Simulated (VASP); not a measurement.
Here is a VASP 6.6.1 calculation.

The input INCAR:

```
PREC = Accurate
ENCUT = 650
EDIFF = 1E-6
ISMEAR = -1
SIGMA = 0.05
LREAL = False
LASPH = True
NELM = 120
ALGO = Normal
ISIF = 2
LWAVE = False
LCHARG = False
GGA = CA
NBANDS = 45
GGA_COMPAT = False
```

KPOINTS

```
regular mesh
0
Gamma
  1 1 1
```

Contents of POSCAR:

```
LiH13O7
1.0
    5.6378390000      0.0000000000      0.0000000000
    0.0000000000      5.6378390000      0.0000000000
    0.0000000000      0.0000000000      5.6378390000
O H Li
7 13 1
Direct
   -0.0020575259      0.4916422764      0.3250713616
    0.7310070401      0.6910271826      0.6036000673
    0.5151796637     -0.0348537800      0.1493302664
    0.1786854857      0.2256006246      0.8764528395
    0.5481355534      0.5201106310      0.0577348874
    0.7437069416      0.1770536548      0.7929456659
    0.4049601275      0.2493153848      0.5003512871
    0.1263072606      0.4077448824      0.4128709600
   -0.1345551017      0.5592745731      0.4312290578
    0.7133939086      0.6081585515      0.7645659977
    0.8276220729      0.8502193837      0.5752558737
    0.6481029345      0.0638365161      0.0608211763
    0.4759802470      0.0570076584      0.2935521926
    0.3152449015      0.2637890156      0.7614797088
    0.2871490300      0.1396989166      1.0065026688
    0.4986307697      0.6987783794      0.1165162751
    0.4189371140      0.5381494576     -0.0552161919
    0.9023492867      0.1462085029      0.7405319662
    0.6148100363      0.2075795354      0.6550204786
    0.4716523476      0.4116293495      0.4373484237
    0.8857294435      0.3672329061      0.0146687410
```

Potentials or basis: VASP PAW LDA potentials, release 64 (O, H, Li_sv).

Launch:

```sh
$ cat potpaw_LDA.64/O/POTCAR potpaw_LDA.64/H/POTCAR potpaw_LDA.64/Li_sv/POTCAR > POTCAR
$ mpirun -np 1 vasp_gam > vasp.out
```

What does it give for the largest force?

3.583 eV/Å.

Estimate the pressure.

-3.2 GPa.

Stress tensor (GPa, compression positive):
```
-2.88 -0.79 -0.85
-0.79 -4.80  4.41
-0.85  4.41 -1.87
```

Caveat: the k points lie up to 1.11 Å⁻¹ apart, too coarse for converged energies, forces and pressures.

Run time: the LDA single point behind this (21 atoms in its input) took 16 s of wall time on one MPI rank of Intel Xeon 8481C. The host was shared with other jobs.
